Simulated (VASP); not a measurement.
Set up this calculation in VASP 6.6.1, as the native input.

```yaml
Task: single point
Functional: PBE
Potentials_or_basis: VASP PAW PBE potentials, release 64 (Al, O)
Cutoff: 600 eV
k_mesh: 2 × 2 × 2, shifted
Occupations: gaussian, width 0.02 eV
Spin: no spin polarisation
Dipole_correction: no
Further_INCAR_settings: LREAL = Auto; ALGO = Normal; EDIFF = 1e-06; NBANDS = 122
```

The structure of Al2O3 lies in POSCAR:

```
Al2O3
1.0
   -4.8085976127     -2.7762451261      4.3749117470
    4.8085976127     -2.7762451261      4.3749117470
    0.0000000000      5.5524902522      4.3749117470
Al O
16 24
Direct
    0.1487911594      0.1497054153      0.1479495376
    0.6488355703      0.6496573387      0.1479340252
    0.6488675210      0.1496242118      0.6480864138
    0.1488234038      0.6496640550      0.6477100408
    0.3531562678      0.3539411243      0.3523507401
    0.8531404357      0.8541304386      0.3522048295
    0.8532581292      0.3541544537      0.8522442002
    0.3530832583      0.8539050331      0.8522970644
    0.6487513281      0.6496889451      0.6478334680
    0.1488712837      0.1495203487      0.6479563050
    0.1487253978      0.6496162992      0.1479378063
    0.6488279103      0.1497719452      0.1478567309
    0.8531997721      0.8539247651      0.8522580119
    0.3531036832      0.3540187690      0.8522597463
    0.3532015270      0.8540587848      0.3520537703
    0.8531290907      0.3539583667      0.3523592142
    0.4040930694      0.5987739099      0.7500685456
    0.9040763643      0.0988161628      0.7500909505
    0.9040696526      0.5987234302      0.2500664341
    0.4040792674      0.0988392495      0.2500898661
    0.4041009636      0.2516675955      0.5970419435
    0.9040782128      0.7518467471      0.5969561193
    0.9040330379      0.2519179040      0.0970445554
    0.4040752156      0.7518692053      0.0970158235
    0.5979241866      0.7518955245      0.4031462667
    0.0978863007      0.2518875493      0.4033070235
    0.0979200332      0.7517933231      0.9031850984
    0.5978758095      0.2519248713      0.9031618326
    0.7510053820      0.4049744192      0.5970482956
    0.2509625959      0.9048601852      0.5969207795
    0.2508987598      0.4048847452      0.0970006020
    0.7511167486      0.9050084766      0.0970057423
    0.2510202452      0.5986896923      0.4031015168
    0.7510598675      0.0987858804      0.4032317900
    0.7509649400      0.5987653088      0.9032519494
    0.2510239064      0.0987173464      0.9031594299
    0.5978364475      0.4049187834      0.2501629521
    0.0979567600      0.9049501358      0.2500766146
    0.0979611435      0.4049422111      0.7500769910
    0.5979455257      0.9048632170      0.7501656625
```

The input as run:

INCAR

```
  ALGO = Normal
  EDIFF = 1E-6
  ENCUT = 600
  GGA = PE
  GGA_COMPAT = F
  ISIF = 2
  ISMEAR = 0
  LASPH = T
  LCHARG = F
  LREAL = Auto
  LWAVE = F
  NBANDS = 122
  NELM = 120
  PREC = Accurate
  SIGMA = 0.02
```

KPOINTS

```
Automatic mesh
0
Gamma
  2 2 2
  0.5 0.5 0.5
```

Potentials or basis: VASP PAW PBE potentials, release 64 (Al, O).

The run is started by

```console
$ cat potpaw_PBE.64/Al/POTCAR potpaw_PBE.64/O/POTCAR > POTCAR
$ mpirun -np 1 vasp_std > vasp.out
```

Results of the run:

```
Pressure               : -0.5 GPa
Largest force          : 0.018 eV/Å
Band gap on the k mesh : 6.95 eV
```

Caveat: a shifted mesh leaves out Γ, where band edges can lie.

Wall time 8.7 min on 1 thread of Intel Xeon 8259CL (shared host), peak memory 0.47 GiB.
